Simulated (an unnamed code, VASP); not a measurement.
SiRu in VASP and in the unnamed code

```
Si Ru
1.0
     4.16223    0.00000    0.00000
     0.00000    4.16223    0.00000
     0.00000    0.00000    2.93463
Si Ru
2 2
Direct
  0.50000 0.50000 0.50004
  0.00000 0.00000 0.50003
  0.00000 0.50000 0.99996
  0.50000 0.00000 0.99996
```

Alike in both runs: functional PBE; k mesh 4 × 4 × 6; occupations gaussian, width 0.1 eV; no spin polarisation.

The unnamed code relaxed the structure, and its values are those at the end. VASP's run is a single point on that final structure, the one shown.

```csv
,VASP,unnamed code
version,VASP 6.6.1,unnamed code
potentials or method,"VASP PAW PBE potentials, release 64 (Si, Ru_pv)","scalar-relativistic, plane waves, PAW"
plane-wave cutoff (eV),500,420
valence electrons in the cell,36,40
```

```csv
,VASP,unnamed code,unnamed code less VASP
gap on the k mesh at the Fermi level (eV),none,none,-
pressure (GPa),0.0,0.0,0.00
```

A gap of «none» marks a metal or a gap that the smearing closes. VASP's potentials hold 36 valence electrons a cell and the unnamed code's 40, so a difference there can come from the potentials and not from the codes.

The k mesh is coarse, so the values compare programs but aren't converged.

Run times:

|  | VASP | unnamed code |
| --- | --- | --- |
| wall time | not given | 6.5 s |
| run on | 1 core | 1 thread |
| processor | Intel Xeon 8259CL | AMD EPYC 9R45 (Zen 5) |
| launch command | `mpirun -np 1 vasp_std > vasp.out` | `dft run input.yaml --threads 1 --pin off --max-ram 2560MiB --backend cpu --events-out ev --progress --plain --runs-dir out` |

Each run was timed once on a shared host, so it is rough. The unnamed code's time covers its whole relaxation, of 6 steps. The unnamed code was a development build. These times show the scale of the cost.
